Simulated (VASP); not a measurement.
# AlCo (WC type) (P-6m2) in VASP: single point with PBE

Aim: the single point of AlCo (WC type) with PBE.

Program: VASP 6.6.1. These are calculated values, not measurements. Logs are shortened: lines on timing, memory, paths and dates and some standing lists are left out, and cuts for length are marked.

## 1. The cell of the first run

It takes space group P-6m2 (No. 187, hexagonal). Conventional cell: a = 2.729 Å, b = 2.729 Å, c = 3.788 Å, α = 90.00°, β = 90.00°, γ = 120.00°. Co (site symmetry -6m2) has 6 Al at 2.46 Å and 6 Co at 2.73 Å within 3.3 Å. Al (site symmetry -6m2) has 6 Co at 2.46 Å and 6 Al at 2.73 Å within 3.3 Å.

## 2. Single point, PBE

Contents of INCAR:

```
  ALGO = Normal
  EDIFF = 1E-6
  ENCUT = 690
  GGA = PE
  GGA_COMPAT = F
  ISIF = 2
  ISMEAR = -1
  LASPH = T
  LCHARG = F
  LREAL = F
  LWAVE = F
  NBANDS = 17
  NELM = 120
  PREC = Accurate
  SIGMA = 0.1
```

Contents of KPOINTS:

```
k-points
0
Gamma
  14 14 12
```

Contents of POSCAR:

```
AlCo
1.0
    2.7289884087      0.0000000000      0.0000000000
   -1.3644942044      2.3633732886      0.0000000000
    0.0000000000      0.0000000000      3.7883646673
Co Al
1 1
Direct
    0.0000000000      0.0000000000      0.0000000000
    0.3333333333      0.6666666667      0.5000000000
```

Potentials or basis: VASP PAW PBE potentials, release 64 (Co_sv, Al).

Started as:

```console
$ cat potpaw_PBE.64/Co_sv/POTCAR potpaw_PBE.64/Al/POTCAR > POTCAR
$ mpirun -np 1 vasp_std > vasp.out
```

OUTCAR:

```text
EDIFF = 1E-6
   ENCUT = 690
   GGA = PE
   ISIF = 2
   ISMEAR = -1
   LASPH = T
   LREAL = F
   NELM = 120
   PREC = Accurate

 ion  position               nearest neighbor table
   1  0.000  0.000  0.000-   2 2.46   2 2.46   2 2.46   2 2.46   2 2.46   2 2.46
   2  0.333  0.667  0.500-   1 2.46   1 2.46   1 2.46   1 2.46   1 2.46   1 2.46

  LATTYP: Found a hexagonal cell.
 ALAT       =     2.7289884087
 C/A-ratio  =     1.3881937553

  Lattice vectors:

 A1 = (   2.7289884087,   0.0000000000,   0.0000000000)
 A2 = (  -1.3644942044,   2.3633732886,   0.0000000000)
 A3 = (   0.0000000000,   0.0000000000,   3.7883646673)

Analysis of symmetry for initial positions (statically):
=====================================================================
 Subroutine PRICEL returns:
 Original cell was already a primitive cell.

 Routine SETGRP: Setting up the symmetry group for a
 hexagonal supercell.

 Subroutine GETGRP returns: Found 12 space group operations
 (whereof 12 operations were pure point group operations)
 out of a pool of 24 trial point group operations.

The static configuration has the point symmetry D_3h.

Analysis of symmetry for dynamics (positions and initial velocities):
=====================================================================
 Subroutine PRICEL returns:
 Original cell was already a primitive cell.

 Routine SETGRP: Setting up the symmetry group for a
 hexagonal supercell.

 Subroutine GETGRP returns: Found 12 space group operations
 (whereof 12 operations were pure point group operations)
 out of a pool of 24 trial point group operations.

The dynamic configuration has the point symmetry D_3h.

 Subroutine INISYM returns: Found 12 space group operations
 (whereof 12 operations are pure point group operations),
 and found     1 'primitive' translations

----------------------------------------------------------------------------------------

                                     Primitive cell

  volume of cell :      24.4335

  direct lattice vectors                    reciprocal lattice vectors
     2.728988409  0.000000000  0.000000000     0.366436148  0.211562009  0.000000000
    -1.364494204  2.363373289  0.000000000     0.000000000  0.423124017  0.000000000
     0.000000000  0.000000000  3.788364667     0.000000000  0.000000000  0.263966140

  length of vectors
     2.728988409  2.728988409  3.788364667     0.423124017  0.423124017  0.263966140

  position of ions in fractional coordinates (direct lattice)
     0.000000000  0.000000000  0.000000000
     0.333333333  0.666666667  0.500000000

  ion indices of the primitive-cell ions
   primitive index   ion index
                 1           1
                 2           2

----------------------------------------------------------------------------------------

 KPOINTS: k-points

Automatic generation of k-mesh.
 Grid dimensions read from file:
 generate k-points for:   14   14   12

 Generating k-lattice:

  Cartesian coordinates                     Fractional coordinates (reciprocal lattice)
     0.026174011  0.015111572  0.000000000     0.071428571  0.000000000  0.000000000
     0.000000000  0.030223144  0.000000000     0.000000000  0.071428571  0.000000000
     0.000000000  0.000000000  0.021997178     0.000000000  0.000000000  0.083333333

  Length of vectors
     0.030223144  0.030223144  0.021997178

  Shift w.r.t. Gamma in fractional coordinates (k-lattice)
     0.000000000  0.000000000  0.000000000

 Subroutine IBZKPT returns following result:
 ===========================================

 Found    168 irreducible k-points:

 Following reciprocal coordinates:
            Coordinates               Weight
  0.000000  0.000000  0.000000      1.000000
  0.071429  0.000000  0.000000      6.000000
  0.142857  0.000000  0.000000      6.000000
  0.214286  0.000000  0.000000      6.000000
  0.285714 -0.000000  0.000000      6.000000
  0.357143  0.000000  0.000000      6.000000
[... 16 lines left out ...]
  0.285714  0.285714  0.000000      6.000000
  0.357143  0.285714  0.000000      6.000000
 [... further k-points ...]
   k-points           NKPTS =    168   k-points in BZ     NKDIM =    168   number of bands    NBANDS=     17
   number of dos      NEDOS =    301   number of ions     NIONS =      2
   total plane-waves  NPLWV =  18432
   dimension x,y,z NGX =    24 NGY =   24 NGZ =   32
   dimension x,y,z NGXF=    48 NGYF=   48 NGZF=   64
   ions per type =               1   1
   NGX,Y,Z   is equivalent  to a cutoff of  14.62, 14.62, 14.04 a.u.
   NGXF,Y,Z  is equivalent  to a cutoff of  29.24, 29.24, 28.09 a.u.
 SYSTEM =  unknown system
   PREC   = accura    normal or accurate (medium, high low for compatibility)
   ISTART =      0    job   : 0-new  1-cont  2-samecut
   ICHARG =      2    charge: 1-file 2-atom 10-const
   ISPIN  =      1    spin polarized calculation?
   LNONCOLLINEAR =      F non collinear calculations
   LSORBIT =      F    spin-orbit coupling
   LASPH  =      T    aspherical Exc in radial PAW
   ENCUT  =  690.0 eV  50.71 Ry    7.12 a.u.   5.84  5.84  8.11*2*pi/ulx,y,z
   NELM   =    120;   NELMIN=  2; NELMDL= -5     # of ELM steps
   EDIFF  = 0.1E-05   stopping-criterion for ELM
   LREAL  =      F    real-space projection
   EDIFFG = 0.1E-04   stopping-criterion for IOM
   NSW    =      0    number of steps for IOM
   IBRION =     -1    ionic relax: 0-MD 1-quasi-New 2-CG
   NFREE  =      0    steps in history (QN), initial steepest desc. (CG)
   ISIF   =      2    stress and relaxation
   ISYM   =      2    0-nonsym 1-usesym 2-fastsym
   POTIM  = 0.5000    time-step for ionic-motion
   TEBEG  =    0.0;   TEEND  =   0.0 temperature during run
   PSTRESS=    0.0 pullay stress
   NELECT =      20.0000    total number of electrons
   NUPDOWN=      -1.0000    fix difference up-down
   EMIN   =  10.00;   EMAX   =-10.00  energy-range for DOS
   EFERMI =   0.00;   METHOD = LEGACY
   ISMEAR =    -1;   SIGMA  =   0.10  broadening in eV -4-tet -1-fermi 0-gaus
   EFERMI_NEDOS =   21; number of points for ismear=-14 and -15
   IALGO  =     38    algorithm
   IMIX   =      4    mixing-type and parameters
     AMIX     =   0.40;   BMIX     =  1.00
     AMIX_MAG =   1.60;   BMIX_MAG =  1.00
  volume/ion in A,a.u.               =      12.22        82.44
  Fermi-wavevector in a.u.,A,eV,Ry     =   1.531403  2.893933 31.908328  2.345196
  Thomas-Fermi vector in A             =   2.638753
   LORBIT       =      0    0 simple, 1 ext, 2 COOP (PROOUT), +10 PAW based schemes
   GGA     = PE    functional components
   LHFCALC =     F    Hartree Fock is set to
   AEXX    =    0.0000 exact exchange contribution
   IVDW    =     0    specifies the selected vdW correction
   LEPSILON=     F    determine dielectric tensor
   LRPA    =     F    only Hartree local field effects (RPA)
 non-spin polarized calculation
  energy-cutoff  :      690.00
  volume of cell :       24.43
 maximum number of plane-waves:      1018
 NGX is ok and might be reduce to    24
   NGX = 11   NGY = 11   NGZ = 17

 number of electron      20.0000001 magnetization

 Free energy of the ion-electron system (eV)
  ---------------------------------------------------
  ext. energy  EPLUGINS =         0.00000000
  ---------------------------------------------------
  free energy    TOTEN  =       -11.53115214 eV

  energy without entropy =      -11.46793439  energy(sigma->0) =      -11.49954326

 E-fermi :  10.4550     XC(G=0): -12.2182

 val. band max:       10.4453517356   @ k =   0.3571   0.0714   0.2500
 cond. band min:      10.4562718056   @ k =   0.2857   0.1429   0.2500
 fundamental gap:      0.0109200700
 Fermi energy:        10.4550016659

 k-point     1 :       0.0000    0.0000    0.0000
  band No.  band energies     occupation
      1     -84.1088      2.00000
      2     -47.3934      2.00000
      3     -47.3934      2.00000
      4     -47.3262      2.00000
      5      -0.2533      2.00000
      6       7.2603      2.00000
[... 9 lines left out ...]
     16      25.4526      0.00000
     17      26.9009      0.00000

 k-point     2 :       0.0714    0.0000    0.0000
  band No.  band energies     occupation
      1     -84.1083      2.00000
      2     -47.3979      2.00000
      3     -47.3945      2.00000
      4     -47.3257      2.00000
      5      -0.1159      2.00000
      6       7.3407      2.00000
[... 9 lines left out ...]
     16      26.4762      0.00000
     17      28.2605      0.00000

 k-point     3 :       0.1429    0.0000    0.0000
  band No.  band energies     occupation
      1     -84.1068      2.00000
      2     -47.4109      2.00000
      3     -47.3977      2.00000
      4     -47.3242      2.00000
      5       0.2933      2.00000
      6       7.5571      2.00000
[... 9 lines left out ...]
     16      27.5994      0.00000
     17      28.2443      0.00000

 k-point     4 :       0.2143    0.0000    0.0000
  band No.  band energies     occupation
      1     -84.1047      2.00000
      2     -47.4298      2.00000
      3     -47.4025      2.00000
      4     -47.3219      2.00000
      5       0.9647      2.00000
      6       7.8205      2.00000
[... 9 lines left out ...]
     16      25.3701      0.00000
     17      29.1850      0.00000
[... 343 lines left out ...]
      1     -84.0974      2.00000
      2     -47.4739      2.00000
      3     -47.4384      2.00000
      4     -47.3136      2.00000
      5       5.6416      2.00000
      6       7.0958      2.00000
[... 9 lines left out ...]
     16      21.9267      0.00000
     17      22.6671      0.00000

 k-point    23 :       0.2857    0.2857    0.0000
  band No.  band energies     occupation
      1     -84.0973      2.00000
      2     -47.4687      2.00000
      3     -47.4449      2.00000
      4     -47.3135      2.00000
      5       5.6002      2.00000
      6       7.5108      2.00000
[... 9 lines left out ...]
     16      21.5938      0.00000
     17      22.5645      0.00000

 k-point    24 :       0.3571    0.2857    0.0000
  band No.  band energies     occupation
      1     -84.0970      2.00000
      2     -47.4654      2.00000
      3     -47.4515      2.00000
      4     -47.3131      2.00000
      5       6.4977      2.00000
      6       7.0657      2.00000
[... 9 lines left out ...]
     16      21.2198      0.00000
     17      21.6807      0.00000

 [... further k-points ...]

------------------------ aborting loop because EDIFF is reached ----------------------------------------

  FORCE on cell =-STRESS in cart. coord.  units (eV):
  Direction    XX          YY          ZZ          XY          YZ          ZX
  --------------------------------------------------------------------------------------
  -------------------------------------------------------------------------------------
  Total       -0.0717189     -0.0717189     -0.0728390      0.0000000     -0.0000000     -0.0000000
  in kB       -4.7028182     -4.7028182     -4.7762714      0.0000000     -0.0000000     -0.0000000
  external PRESSURE =      -4.7273026 kB  Pullay stress =       0.0000000 kB

 VOLUME and BASIS-vectors are now :
 -----------------------------------------------------------------------------
  energy-cutoff  :      690.00
  volume of cell :       24.43
      direct lattice vectors                 reciprocal lattice vectors
     2.728988409  0.000000000  0.000000000     0.366436148  0.211562009  0.000000000
    -1.364494204  2.363373289  0.000000000     0.000000000  0.423124017  0.000000000
     0.000000000  0.000000000  3.788364667     0.000000000  0.000000000  0.263966140

 POSITION                                       TOTAL-FORCE (eV/Angst)
 -----------------------------------------------------------------------------------
      0.00000      0.00000      0.00000        -0.000000      0.000000      0.000000
     -0.00000      1.57558      1.89418         0.000000      0.000000      0.000000
 -----------------------------------------------------------------------------------
    total drift:                                0.000000     -0.000000      0.000000

  FREE ENERGIE OF THE ION-ELECTRON SYSTEM (eV)
  ---------------------------------------------------
  free  energy   TOTEN  =       -11.5311521420 eV

  energy  without entropy=      -11.4679343853  energy(sigma->0) =      -11.49954326
```

Wall time 57 s (1 thread of Intel Xeon Platinum 8259CL at 2.50GHz (Skylake/Cascade Lake), shared host); peak memory 0.23 GiB.

Results:

* Free energy: -11.5312 eV
* Pressure: -0.5 GPa
* Band gap on the k mesh: zero (bands 10 and 11 overlap by 1.56 eV)

Levels at points of the mesh, in eV from the Fermi level:
| k point | band 7 | band 8 | band 9 | band 10 | band 11 | band 12 | band 13 | band 14 |
| --- | --- | --- | --- | --- | --- | --- | --- | --- |
| (0.00, 0.00, 0.00) | -1.31 | -1.31 | -1.09 | -0.52 | -0.52 | 3.91 | 13.17 | 13.17 |
| (0.50, 0.00, 0.00) | -2.70 | -2.50 | -0.88 | 0.12 | 1.33 | 5.11 | 6.64 | 7.91 |
| (0.00, 0.00, 0.50) | -1.63 | -1.30 | -1.30 | -0.63 | -0.63 | 10.72 | 14.48 | 14.48 |
| (0.50, 0.00, 0.50) | -2.90 | -1.12 | -1.05 | -0.75 | 0.12 | 2.30 | 3.44 | 10.31 |

Caveat: the run has no spin polarisation. Spin polarisation is off, so any magnetic state and its effect on volume and gap are missing.
